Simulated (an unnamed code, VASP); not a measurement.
Two plane-wave programs on GaN

The input INCAR:

```
SYSTEM = GaN
ALGO = Normal ; EDIFF = 1E-6
ENCUT = 520 ; GGA = PE
ISIF = 2 ; ISMEAR = 0
LASPH = .TRUE. ; LCHARG = .FALSE.
LREAL = .FALSE. ; LWAVE = .FALSE.
NBANDS = 26 ; NELM = 100
PREC = Accurate ; SIGMA = 0.05
```

Contents of KPOINTS:

```
k-points
0
G
  12 12 6
  0 0 0
```

POSCAR

```
GaN
1.0
    3.1799996605      0.0000000000      0.0000000000
   -1.5899998303      2.7539604900      0.0000000000
    0.0000000000      0.0000000000      5.1660000000
Ga N
2 2
Direct
    0.3333333333      0.6666666667      0.0000000000
    0.6666666667      0.3333333333      0.5000000000
    0.2704402449      0.6666666667      0.3943573364
    0.6666666667      0.3333333333      0.8750000000
```

Input for the unnamed code:

```yaml
crystal:
  lattice:
    - [3.1799996605, 0.0, 0.0]
    - [-1.5899998303, 2.75396049, 0.0]
    - [0.0, 0.0, 5.166]
  atoms:
    - { symbol: Ga, position: [0.3333333333, 0.6666666667, 0.0] }
    - { symbol: Ga, position: [0.6666666667, 0.3333333333, 0.5] }
    - { symbol: "N", position: [0.2704402449, 0.6666666667, 0.3943573364] }
    - { symbol: "N", position: [0.6666666667, 0.3333333333, 0.875] }
basis:
  ecutwfc: 420
kpoints:
  mp_grid: { grid: [12, 12, 6] }
hamiltonian:
  xc: pbe
scf:
  occupations: { method: gaussian, width: 0.05 }
output:
  forces: true
  stress: true
  eigenvalues: true
```

Alike in both runs: task single point; functional PBE; k mesh 12 × 12 × 6; occupations gaussian, width 0.05 eV; no spin polarisation.

|  | VASP | unnamed code |
| --- | --- | --- |
| version | VASP 6.6.1 | unnamed code |
| potentials or method | VASP PAW PBE potentials, release 64 (Ga_d, N), cutoff 520 eV | scalar-relativistic, plane waves, PAW |
| valence electrons in the cell | 36 | 36 |

```tsv
	VASP	unnamed code	unnamed code less VASP
gap on the k mesh at the Fermi level (eV)	1.86	1.86	-0.006
least direct gap on the mesh (eV)	1.86	1.86	-0.006
pressure (GPa)	10.5	10.6	+0.04
traceless stress, the component that is largest in VASP (GPa)	9.41	9.63	+0.219
rms of the force components (eV/Å)	1.591	1.623	+0.0319
```

Atom by atom the forces differ by 0.033 eV/Å (rms over components). The functional is the same, so the differences come from potentials, cutoffs and numerics.

How long it took:

- unnamed code: 28 s of wall time on 1 thread of an Intel Xeon Platinum 8488C (Sapphire Rapids), started by `dft run input.yaml --threads 1 --pin off --max-ram 2560MiB --backend cpu --events-out ev --progress --plain --runs-dir out`.

Each run was timed once on a host shared with other jobs, which can slow it. A time includes anything else that the run computed. The unnamed code was a development build.
